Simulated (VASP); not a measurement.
Crystal: SiO2.

```xyz
9
Lattice="3.9756 2.2953 2.6165 -3.9756 2.2953 2.6165 0.0000 -4.5906 2.6165" Properties=species:S:1:pos:R:3 pbc="T T T"
Si   -0.8574   -1.4851    3.9248
Si   -0.8574    1.4851    3.9248
Si    1.7148    0.0000    3.9248
O    -1.3237    2.2953    2.6165
O     2.6496   -0.0013    2.6165
O    -1.3259   -2.2940    2.6165
O     0.7574    1.3118    3.9248
O     0.7574   -1.3118    3.9248
O    -1.5148    0.0000    3.9248
```

| Quantity | Value |
| --- | --- |
| Program | VASP 6.6.1 |
| Task | relaxation of cell and atoms |
| Functional | PBE |
| Dispersion | D3(BJ) |
| Potentials or basis | VASP PAW PBE potentials, release 64 (Si, O) |
| Cutoff | 600 eV |
| k mesh | 5 × 5 × 5 |
| Occupations | fermi-dirac, width 0.05 eV |
| Spin | no spin polarisation |

At the start: pressure 2.8 GPa; volume 15.92 Å³/atom.

Task: Where does the relaxation end?

Result: Over 16 steps the energy falls by 3.6 meV/atom and the volume is 16.00 Å³/atom (+0.5 %); space group R32 (No. 155, to 0.1 Å) before and after.

The path:
```csv
step,energy change (eV),largest force (eV/Å),pressure (GPa),volume (Å³)
1,0.0000,0.4218,2.84,143.26
2,0.0332,0.4475,-4.20,149.18
3,-0.0284,0.0585,-0.17,145.61
4,-0.0284,0.0656,-0.11,145.56
5,-0.0291,0.0508,-0.07,145.33
6,-0.0296,0.0651,0.00,144.94
7,-0.0299,0.0492,0.01,144.85
8,-0.0303,0.0746,0.05,144.59
9,-0.0306,0.0673,0.03,144.57
10,-0.0313,0.0451,0.00,144.49
11,-0.0318,0.0145,-0.08,144.32
12,-0.0319,0.0154,-0.01,144.21
13,-0.0319,0.0206,0.02,144.15
14,-0.0320,0.0115,0.03,144.09
15,-0.0320,0.0197,0.04,144.02
16,-0.0320,0.0097,-0.01,144.00
```

Final structure:
```yaml
crystal:
  lattice:
    - [3.97095, 2.29263, 2.63627]
    - [-3.97095, 2.29263, 2.63627]
    - [0.00000, -4.58525, 2.63627]
  atoms:
    - { symbol: Si, position: [0.28352, 0.50000, 0.71648] }
    - { symbol: Si, position: [0.50000, 0.71648, 0.28352] }
    - { symbol: Si, position: [0.71648, 0.28352, 0.50000] }
    - { symbol: O, position: [0.33017, 0.66983, 0.00000] }
    - { symbol: O, position: [0.66983, 0.00000, 0.33017] }
    - { symbol: O, position: [0.00000, 0.33017, 0.66983] }
    - { symbol: O, position: [0.69337, 0.50000, 0.30663] }
    - { symbol: O, position: [0.50000, 0.30663, 0.69337] }
    - { symbol: O, position: [0.30663, 0.69337, 0.50000] }
```

The PBE+D3(BJ) cell relaxation behind this (9 atoms in its input) took 17 min (wall time) on one MPI rank of virtual AMD Turin. Command: `mpirun -np 1 vasp_std > vasp.out`. The host was shared with other jobs, which can slow a run.
